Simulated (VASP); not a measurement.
# BeS (F-43m) in VASP: single point with HSE06

Aim: the single point of BeS with HSE06.

All numbers are computed with VASP 6.6.1; they aren't measurements. Logs are shortened: lines on timing, memory, paths and dates and some standing lists are left out, and cuts for length are marked.

**1. The cell of the first run**

Symmetry: F-43m, No. 216, cubic system. The conventional cell has a = 4.850 Å, b = 4.850 Å, c = 4.850 Å, α = 90.00°, β = 90.00°, γ = 90.00°. Be (site symmetry -43m) has 4 S at 2.10 Å within 2.8 Å. S (site symmetry -43m) has 4 Be at 2.10 Å within 2.8 Å.

**2. Single point, HSE06**

File POSCAR:

```
BeS
1.0
    0.0000000000      2.4250000000      2.4250000000
    2.4250000000      0.0000000000      2.4250000000
    2.4250000000      2.4250000000      0.0000000000
Be S
1 1
Direct
    0.0000000000      0.0000000000      0.0000000000
    0.2500000000      0.2500000000      0.2500000000
```

File INCAR.step1:

```
SYSTEM = BeS
ALGO = Normal ; EDIFF = 1E-5
ENCUT = 520 ; GGA = PE
ISIF = 2 ; ISMEAR = 0
KPAR = 2 ; LASPH = .TRUE.
LCHARG = .FALSE. ; LREAL = .FALSE.
LWAVE = .TRUE. ; NBANDS = 11
NELM = 60 ; PREC = Accurate
SIGMA = 0.05
```

File INCAR.step2:

```
SYSTEM = BeS
ALGO = Normal ; EDIFF = 1E-7
ENCUT = 520 ; GGA = PE
HFSCREEN = 0.2079 ; ISIF = 2
ISMEAR = 0 ; ISTART = 1
KPAR = 2 ; LASPH = .TRUE.
LCHARG = .FALSE. ; LHFCALC = .TRUE.
LREAL = .FALSE. ; LWAVE = .FALSE.
NBANDS = 11 ; NELM = 60
PREC = Accurate ; PRECFOCK = Normal
SIGMA = 0.05
```

File KPOINTS:

```
k-points
0
G
  10 10 10
  0 0 0
```

Potentials or basis: VASP PAW PBE potentials, release 64 (Be, S).

Command:

```bash
cat potpaw_PBE.64/Be/POTCAR potpaw_PBE.64/S/POTCAR > POTCAR
cp INCAR.step1 INCAR
mpirun -np 2 vasp_std > vasp.out
cp INCAR.step2 INCAR
mpirun -np 2 vasp_std > vasp.out
```

OUTCAR:

```text
SYSTEM = BeS
   EDIFF = 1E-7
   ENCUT = 520
   GGA = PE
   HFSCREEN = 0.2079
   ISIF = 2
   ISMEAR = 0
   ISTART = 1
   LASPH = .TRUE.
   LHFCALC = .TRUE.
   LREAL = .FALSE.
   NELM = 60
   PREC = Accurate
   PRECFOCK = Normal

 ion  position               nearest neighbor table
   1  0.000  0.000  0.000-   2 2.10   2 2.10   2 2.10   2 2.10
   2  0.250  0.250  0.250-   1 2.10   1 2.10   1 2.10   1 2.10

  LATTYP: Found a face centered cubic cell.
 ALAT       =     4.8500000000

  Lattice vectors:

 A1 = (   0.0000000000,   2.4250000000,   2.4250000000)
 A2 = (   2.4250000000,   0.0000000000,   2.4250000000)
 A3 = (   2.4250000000,   2.4250000000,   0.0000000000)

Analysis of symmetry for initial positions (statically):
=====================================================================
 Subroutine PRICEL returns:
 Original cell was already a primitive cell.

 Routine SETGRP: Setting up the symmetry group for a
 face centered cubic supercell.

 Subroutine GETGRP returns: Found 24 space group operations
 (whereof 24 operations were pure point group operations)
 out of a pool of 48 trial point group operations.

The static configuration has the point symmetry T_d .

Analysis of symmetry for dynamics (positions and initial velocities):
=====================================================================
 Subroutine PRICEL returns:
 Original cell was already a primitive cell.

 Routine SETGRP: Setting up the symmetry group for a
 face centered cubic supercell.

 Subroutine GETGRP returns: Found 24 space group operations
 (whereof 24 operations were pure point group operations)
 out of a pool of 48 trial point group operations.

The dynamic configuration has the point symmetry T_d .

 Subroutine INISYM returns: Found 24 space group operations
 (whereof 24 operations are pure point group operations),
 and found     1 'primitive' translations

----------------------------------------------------------------------------------------

                                     Primitive cell

  volume of cell :      28.5210

  direct lattice vectors                    reciprocal lattice vectors
     0.000000000  2.425000000  2.425000000    -0.206185567  0.206185567  0.206185567
     2.425000000  0.000000000  2.425000000     0.206185567 -0.206185567  0.206185567
     2.425000000  2.425000000  0.000000000     0.206185567  0.206185567 -0.206185567

  length of vectors
     3.429467889  3.429467889  3.429467889     0.357123878  0.357123878  0.357123878

  position of ions in fractional coordinates (direct lattice)
     0.000000000  0.000000000  0.000000000
     0.250000000  0.250000000  0.250000000

  ion indices of the primitive-cell ions
   primitive index   ion index
                 1           1
                 2           2

----------------------------------------------------------------------------------------

 KPOINTS: k-points

Automatic generation of k-mesh.
 Grid dimensions read from file:
 generate k-points for:   10   10   10

 Generating k-lattice:

  Cartesian coordinates                     Fractional coordinates (reciprocal lattice)
    -0.020618557  0.020618557  0.020618557     0.100000000  0.000000000  0.000000000
     0.020618557 -0.020618557  0.020618557     0.000000000  0.100000000  0.000000000
     0.020618557  0.020618557 -0.020618557     0.000000000  0.000000000  0.100000000

  Length of vectors
     0.035712388  0.035712388  0.035712388

  Shift w.r.t. Gamma in fractional coordinates (k-lattice)
     0.000000000  0.000000000  0.000000000

 Subroutine IBZKPT returns following result:
 ===========================================

 Found     47 irreducible k-points:

 Following reciprocal coordinates:
            Coordinates               Weight
  0.000000  0.000000  0.000000      1.000000
  0.100000  0.000000  0.000000      8.000000
  0.200000  0.000000  0.000000      8.000000
  0.300000  0.000000  0.000000      8.000000
  0.400000  0.000000  0.000000      8.000000
  0.500000  0.000000  0.000000      4.000000
[... 16 lines left out ...]
  0.300000  0.300000  0.000000      6.000000
  0.400000  0.300000  0.000000     24.000000
 [... further k-points ...]
   k-points           NKPTS =     47   k-points in BZ     NKDIM =   1000   number of bands    NBANDS=     11
   number of dos      NEDOS =    301   number of ions     NIONS =      2
   total plane-waves  NPLWV =  21952
   dimension x,y,z NGX =    28 NGY =   28 NGZ =   28
   dimension x,y,z NGXF=    56 NGYF=   56 NGZF=   56
   ions per type =               1   1
   NGX,Y,Z   is equivalent  to a cutoff of  13.57, 13.57, 13.57 a.u.
   NGXF,Y,Z  is equivalent  to a cutoff of  27.15, 27.15, 27.15 a.u.
 SYSTEM =  BeS
   PREC   = accura    normal or accurate (medium, high low for compatibility)
   ISTART =      1    job   : 0-new  1-cont  2-samecut
   ICHARG =      0    charge: 1-file 2-atom 10-const
   ISPIN  =      1    spin polarized calculation?
   LNONCOLLINEAR =      F non collinear calculations
   LSORBIT =      F    spin-orbit coupling
   LASPH  =      T    aspherical Exc in radial PAW
   ENCUT  =  520.0 eV  38.22 Ry    6.18 a.u.   6.38  6.38  6.38*2*pi/ulx,y,z
   NELM   =     60;   NELMIN=  2; NELMDL=  0     # of ELM steps
   EDIFF  = 0.1E-06   stopping-criterion for ELM
   LREAL  =      F    real-space projection
   EDIFFG = 0.1E-05   stopping-criterion for IOM
   NSW    =      0    number of steps for IOM
   IBRION =     -1    ionic relax: 0-MD 1-quasi-New 2-CG
   NFREE  =      0    steps in history (QN), initial steepest desc. (CG)
   ISIF   =      2    stress and relaxation
   ISYM   =      3    0-nonsym 1-usesym 2-fastsym
   POTIM  = 0.5000    time-step for ionic-motion
   TEBEG  =    0.0;   TEEND  =   0.0 temperature during run
   PSTRESS=    0.0 pullay stress
   NELECT =       8.0000    total number of electrons
   NUPDOWN=      -1.0000    fix difference up-down
   EMIN   =  10.00;   EMAX   =-10.00  energy-range for DOS
   EFERMI =   0.00;   METHOD = LEGACY
   ISMEAR =     0;   SIGMA  =   0.05  broadening in eV -4-tet -1-fermi 0-gaus
   EFERMI_NEDOS =   21; number of points for ismear=-14 and -15
   IALGO  =     38    algorithm
   IMIX   =      1    mixing-type and parameters
     AMIX     =   0.40;   BMIX     =  1.00
     AMIX_MAG =   1.60;   BMIX_MAG =  1.00
  volume/ion in A,a.u.               =      14.26        96.23
  Fermi-wavevector in a.u.,A,eV,Ry     =   1.071642  2.025110 15.625158  1.148417
  Thomas-Fermi vector in A             =   2.207388
   LORBIT       =      0    0 simple, 1 ext, 2 COOP (PROOUT), +10 PAW based schemes
   GGA     = PE    functional components
   LHFCALC =     T    Hartree Fock is set to
   PRECFOCK=normal    Normal, Fast or Accurate (Low or Medium for compatibility)
   ENCUT4O =  -1.0   cutoff for four orbital integrals eV
   NKREDX  =     1    reduce k-point grid by
   NKREDY  =     1    reduce k-point grid by
   NKREDZ  =     1    reduce k-point grid by
   AEXX    =    0.2500 exact exchange contribution
   HFSCREEN=    0.2079 screening length (either q_TF or 0.3 A-1)
   HFSCREENC=   0.2079 screening length for correlation (either q_TF or 0.3 A-1)
   ENCUTFOCK=  -1.0 apply spherical cutoff to Coloumb kernel
   IVDW    =     0    specifies the selected vdW correction
   LEPSILON=     F    determine dielectric tensor
   LRPA    =     F    only Hartree local field effects (RPA)
 non-spin polarized calculation
 Gauss-broadening in eV      SIGMA  =   0.05
  energy-cutoff  :      520.00
  volume of cell :       28.52
 maximum number of plane-waves:       785
 NGX is ok and might be reduce to    28

 number of electron       7.9999999 magnetization

 Free energy of the ion-electron system (eV)
  ---------------------------------------------------
  ext. energy  EPLUGINS =         0.00000000
  ---------------------------------------------------
  free energy    TOTEN  =       -11.39078751 eV

  energy without entropy =      -11.39078751  energy(sigma->0) =      -11.39078751

 E-fermi :   3.7433     XC(G=0):  -8.0884

 val. band max:        3.5203229341   @ k =   0.0000   0.0000   0.0000
 cond. band min:       7.5695850101   @ k =   0.5000   0.5000   0.0000
 fundamental gap:      4.0492620760
 Fermi energy:         3.7433300927

 k-point     1 :       0.0000    0.0000    0.0000
  band No.  band energies     occupation
      1     -11.5671      2.00000
      2       3.5203      2.00000
      3       3.5203      2.00000
      4       3.5203      2.00000
      5      10.3847      0.00000
      6      10.3847      0.00000
      7      10.3847      0.00000
      8      10.5832      0.00000
      9      17.7914      0.00000
     10      17.7914      0.00000
     11      19.7943      0.00000

 k-point     2 :       0.1000    0.0000    0.0000
  band No.  band energies     occupation
      1     -11.4411      2.00000
      2       2.6449      2.00000
      3       3.3797      2.00000
      4       3.3797      2.00000
      5      10.3021      0.00000
      6      10.6406      0.00000
      7      10.6406      0.00000
      8      11.5315      0.00000
      9      17.2302      0.00000
     10      17.2302      0.00000
     11      19.6966      0.00000

 k-point     3 :       0.2000    0.0000    0.0000
  band No.  band energies     occupation
      1     -11.0815      2.00000
      2       0.8574      2.00000
      3       3.0551      2.00000
      4       3.0551      2.00000
      5      10.2501      0.00000
      6      11.1542      0.00000
      7      11.1542      0.00000
      8      13.3018      0.00000
      9      16.6983      0.00000
     10      16.6983      0.00000
     11      19.3129      0.00000

 k-point     4 :       0.3000    0.0000    0.0000
  band No.  band energies     occupation
      1     -10.5561      2.00000
      2      -0.9477      2.00000
      3       2.7172      2.00000
      4       2.7172      2.00000
      5      10.1937      0.00000
      6      11.4148      0.00000
      7      11.4148      0.00000
      8      14.9255      0.00000
      9      17.1879      0.00000
     10      17.1879      0.00000
     11      19.1095      0.00000

 k-point     5 :       0.4000    0.0000    0.0000
  band No.  band energies     occupation
      1     -10.0278      2.00000
      2      -2.3105      2.00000
      3       2.4802      2.00000
      4       2.4802      2.00000
      5      10.1463      0.00000
      6      11.3563      0.00000
      7      11.3563      0.00000
      8      15.8442      0.00000
      9      18.7066      0.00000
     10      18.7066      0.00000
     11      19.6055      0.00000
[... 211 lines left out ...]
 k-point    21 :      -0.3000    0.2000    0.0000
  band No.  band energies     occupation
      1      -9.8801      2.00000
      2      -1.5869      2.00000
      3       0.4847      2.00000
      4       2.3217      2.00000
      5      10.5550      0.00000
      6      12.5162      0.00000
      7      12.5923      0.00000
      8      14.6742      0.00000
      9      16.2185      0.00000
     10      18.8294      0.00000
     11      21.8544      0.00000

 k-point    22 :      -0.2000    0.2000    0.0000
  band No.  band energies     occupation
      1     -10.3784      2.00000
      2      -0.5714      2.00000
      3       0.9864      2.00000
      4       2.7797      2.00000
      5      11.0115      0.00000
      6      11.8948      0.00000
      7      12.1691      0.00000
      8      13.5987      0.00000
      9      15.4381      0.00000
     10      19.5473      0.00000
     11      20.7056      0.00000

 k-point    23 :       0.3000    0.3000    0.0000
  band No.  band energies     occupation
      1     -10.2187      2.00000
      2      -0.2378      2.00000
      3       1.3888      2.00000
      4       1.3888      2.00000
      5       8.6331      0.00000
      6      10.5978      0.00000
      7      14.6762      0.00000
      8      14.6762      0.00000
      9      17.2762      0.00000
     10      19.7432      0.00000
     11      22.6159      0.00000

 k-point    24 :       0.4000    0.3000    0.0000
  band No.  band energies     occupation
      1      -9.8041      2.00000
      2      -1.0546      2.00000
      3       0.8632      2.00000
      4       1.1421      2.00000
      5       8.5947      0.00000
      6      10.4703      0.00000
      7      15.1642      0.00000
      8      15.2985      0.00000
      9      18.9086      0.00000
     10      20.5284      0.00000
     11      22.0476      0.00000

 [... further k-points ...]

------------------------ aborting loop because EDIFF is reached ----------------------------------------

  FORCE on cell =-STRESS in cart. coord.  units (eV):
  Direction    XX          YY          ZZ          XY          YZ          ZX
  --------------------------------------------------------------------------------------
  -------------------------------------------------------------------------------------
  Total        0.0049271      0.0049271      0.0049271      0.0000000      0.0000000      0.0000000
  in kB        0.2767839      0.2767839      0.2767839      0.0000000      0.0000000      0.0000000
  external PRESSURE =       0.2767839 kB  Pullay stress =       0.0000000 kB

 VOLUME and BASIS-vectors are now :
 -----------------------------------------------------------------------------
  energy-cutoff  :      520.00
  volume of cell :       28.52
      direct lattice vectors                 reciprocal lattice vectors
     0.000000000  2.425000000  2.425000000    -0.206185567  0.206185567  0.206185567
     2.425000000  0.000000000  2.425000000     0.206185567 -0.206185567  0.206185567
     2.425000000  2.425000000  0.000000000     0.206185567  0.206185567 -0.206185567

 POSITION                                       TOTAL-FORCE (eV/Angst)
 -----------------------------------------------------------------------------------
      0.00000      0.00000      0.00000        -0.000000     -0.000000     -0.000000
      1.21250      1.21250      1.21250         0.000000      0.000000      0.000000
 -----------------------------------------------------------------------------------
    total drift:                               -0.000000     -0.000000     -0.000000

  FREE ENERGIE OF THE ION-ELECTRON SYSTEM (eV)
  ---------------------------------------------------
  free  energy   TOTEN  =       -11.3907875074 eV

  energy  without entropy=      -11.3907875074  energy(sigma->0) =      -11.39078751
```

Run time: 73 min. Hardware: 2 MPI ranks of Intel Xeon Platinum 8259CL at 2.50GHz (Skylake/Cascade Lake), shared host; peak memory 0.29 GiB.

What came out:

| Property | Result |
| --- | --- |
| Free energy | -11.3908 eV |
| Pressure | 0.0 GPa |
| Band gap on the k mesh | 4.05 eV (least direct gap 6.86 eV) |

Levels at points of the mesh, in eV from the valence-band top:
```tsv
k point	band 2	band 3	band 4	band 5	band 6	band 7
(0.00, 0.00, 0.00)	0.00	0.00	0.00	6.86	6.86	6.86
(0.50, 0.00, 0.00)	-6.36	-1.12	-1.12	6.61	7.77	7.77
(0.50, 0.50, 0.00)	-5.54	-2.88	-2.88	4.05	5.96	14.52
```

Caveat: the PAW data sets were made with another functional, which shifts forces and pressure a little. A k mesh can miss the band edges.
